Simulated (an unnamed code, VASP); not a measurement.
## HfTiTe2S2 in VASP and in the unnamed code

File INCAR:

```
  PREC = Accurate
  ENCUT = 400
  EDIFF = 1E-6
  ISMEAR = 0
  SIGMA = 0.05
  LREAL = False
  LASPH = True
  NELM = 120
  ALGO = Normal
  ISIF = 2
  LWAVE = False
  LCHARG = False
  LDIPOL = True
  IDIPOL = 3
  DIPOL = 0.5 0.5 0.406
  GGA = PE
  IVDW = 12
  NBANDS = 32
  GGA_COMPAT = False
  NELMDL = -8
```

KPOINTS

```
regular mesh
0
Gamma
  9 9 1
```

File POSCAR:

```
HfTiTe2S2
1.0
    3.6527202394      0.0000000000      0.0000000000
   -1.8263601197      3.1633485202      0.0000000000
    0.0000000000      0.0000000000     23.9947258094
Ti Te Hf S
1 2 1 2
Direct
    0.0000000000      0.0000000000      0.2622203782
    0.3333333333      0.6666666667      0.3368995427
    0.3333333333      0.6666666667      0.1875412137
    0.0000000000      1.0000000000      0.5492569111
    0.3333333333      1.6666666667      0.6099142756
    0.6666666667      1.3333333333      0.4885995467
```

Input for the unnamed code:

```yaml
crystal:
  lattice:
    - [3.6527202394, 0.0, 0.0]
    - [-1.8263601197, 3.1633485202, 0.0]
    - [0.0, 0.0, 23.9947258094]
  atoms:
    - { symbol: Ti, position: [0.0, 0.0, 0.2622203782] }
    - { symbol: Te, position: [0.3333333333, 0.6666666667, 0.3368995427] }
    - { symbol: Te, position: [0.3333333333, 0.6666666667, 0.1875412137] }
    - { symbol: Hf, position: [0.0, 1.0, 0.5492569111] }
    - { symbol: S, position: [0.3333333333, 1.6666666667, 0.6099142756] }
    - { symbol: S, position: [0.6666666667, 1.3333333333, 0.4885995467] }
basis:
  ecutwfc: 420
kpoints:
  mp_grid: { grid: [9, 9, 1] }
hamiltonian:
  xc: pbe
  dispersion: d3bj
scf:
  occupations: { method: gaussian, width: 0.05 }
output:
  forces: true
  eigenvalues: true
efield:
  axis: 3
  dipole_correction: true
  ramp_width: 0.04
```

Alike in both runs: task single point; functional PBE; dispersion D3(BJ); k mesh 9 × 9 × 1; occupations gaussian, width 0.05 eV; no spin polarisation.

```csv
,VASP,unnamed code
version,VASP 6.6.1,unnamed code
potentials or method,"VASP PAW PBE potentials, release 64 (Ti_sv, Te, Hf_pv, S), cutoff 400 eV","scalar-relativistic, plane waves, PAW"
valence electrons in the cell,46,82
```

|  | VASP | unnamed code | unnamed code less VASP |
| --- | --- | --- | --- |
| gap on the k mesh at the Fermi level (eV) | none | none | - |
| rms of the force components (eV/Å) | 0.096 | 0.079 | -0.0174 |

Atom by atom the forces differ by 0.022 eV/Å (rms over components). A gap of «none» marks a metal or a gap that the smearing closes. VASP's potentials hold 46 valence electrons a cell and the unnamed code's 82, so a difference there can come from the potentials and not from the codes.

Neither program's run includes spin-orbit coupling.

Time and hardware:

|  | VASP | unnamed code |
| --- | --- | --- |
| wall time | not given | 14 s |
| run on | 1 core | 1 thread |
| processor | Intel Xeon 8259CL | Arm Neoverse V2 |
| launch command | `mpirun -np 1 vasp_std > vasp.out` | `dft run input.yaml --threads 1 --pin off --max-ram 3072MiB --backend cpu --events-out ev --progress --plain --runs-dir out` |

Each run was timed once on a shared host, so it is rough. A run may also have computed things that aren't shown. The unnamed code was a development build.
